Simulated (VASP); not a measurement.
Here is a VASP 6.6.1 calculation.

File INCAR:

```
ALGO     = Normal         # electronic algorithm
DIPOL    = 0.5 0.5 0.374
EDIFF    = 1E-6           # SCF threshold, eV
ENCUT    = 520            # plane-wave cutoff, eV
GGA      = PE             # functional
GGA_COMPAT= F            
IDIPOL   = 3            
ISIF     = 2              # what is computed and relaxed
ISMEAR   = 0              # smearing method
IVDW     = 12             # dispersion correction
LASPH    = T              # aspherical terms in the spheres
LCHARG   = F              # write CHGCAR
LDIPOL   = T            
LREAL    = F              # projectors in reciprocal space
LWAVE    = F              # write WAVECAR
NBANDS   = 26             # bands
NELM     = 120            # most SCF steps
NELMDL   = -8           
PREC     = Accurate       # precision mode
SIGMA    = 0.05           # smearing width, eV
```

The input KPOINTS:

```
k-points
0
Gamma
  9 9 1
```

Contents of POSCAR:

```
GaN
1.0
    3.2065728721      0.0000000000      0.0000000000
   -1.6032864360      2.7769735663      0.0000000000
    0.0000000000      0.0000000000     17.5000000000
Ga N
2 2
Direct
    0.3333333333      0.6666666667      0.2571428571
    0.3333333333      0.6666666667      0.4914285714
    0.6666666667      0.3333333333      0.2571428571
    0.6666666667      0.3333333333      0.4914285714
```

Potentials or basis: VASP PAW PBE potentials, release 64 (Ga_d, N).

The run is started by

```bash
$ cat potpaw_PBE.64/Ga_d/POTCAR potpaw_PBE.64/N/POTCAR > POTCAR
$ mpirun -np 1 vasp_std > vasp.out
```

**Question.** What does it give for the largest force?

**Answer.** 0.042 eV/Å.

**Question.** What does it give for the band gap on the k mesh?

**Answer.** 1.74 eV (least direct gap 2.15 eV).

**Question.** Predict the dispersion energy per atom.

**Answer.** -0.118 eV.

Forces on the atoms (eV/Å):
```
Ga   0.000  0.000  0.042
Ga   0.000  0.000 -0.042
N    0.000  0.000 -0.017
N    0.000  0.000  0.017
```

Timing: the PBE+D3(BJ) single point behind this (4 atoms in its input) needed 2.6 min of wall time on one MPI rank of Intel Xeon 8259CL. The host was shared with other jobs.
